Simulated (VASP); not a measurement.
Here is a VASP 6.6.1 calculation.

The input INCAR:

```
  PREC = Accurate
  ENCUT = 520
  EDIFF = 1E-6
  ISMEAR = 0
  SIGMA = 0.15
  LREAL = False
  LASPH = True
  NELM = 80
  ALGO = Normal
  ISIF = 2
  LWAVE = False
  LCHARG = False
  GGA = PS
  NBANDS = 16
```

The input KPOINTS:

```
regular mesh
0
Gamma
  16 16 16
```

Contents of POSCAR:

```
ZrS
1.0
    0.0000000000      2.6285319048      2.6285319048
    2.6285319048      0.0000000000      2.6285319048
    2.6285319048      2.6285319048      0.0000000000
Zr S
1 1
Direct
    0.0000000000      0.0000000000      0.0000000000
    0.5000000000      0.5000000000      0.5000000000
```

Potentials or basis: VASP PAW PBE potentials, release 64 (Zr_sv, S).

Launch:

```bash
$ cat potpaw_PBE.64/Zr_sv/POTCAR potpaw_PBE.64/S/POTCAR > POTCAR
$ mpirun -np 1 vasp_std > vasp.out
```

Problem. What does it give for the band gap on the k mesh?

Solution. Zero (bands 9 and 10 overlap by 2.81 eV).

Problem. Estimate the pressure.

Solution. -6.7 GPa.

Caveat: the cell stands under tension; the PAW data sets were made with another functional, which shifts forces and pressure a little.

The PBEsol single point behind this (2 atoms in its input) took 87 s of wall time on one MPI rank of Intel Xeon Platinum 8259CL (Skylake/Cascade Lake). The host was shared with other jobs.
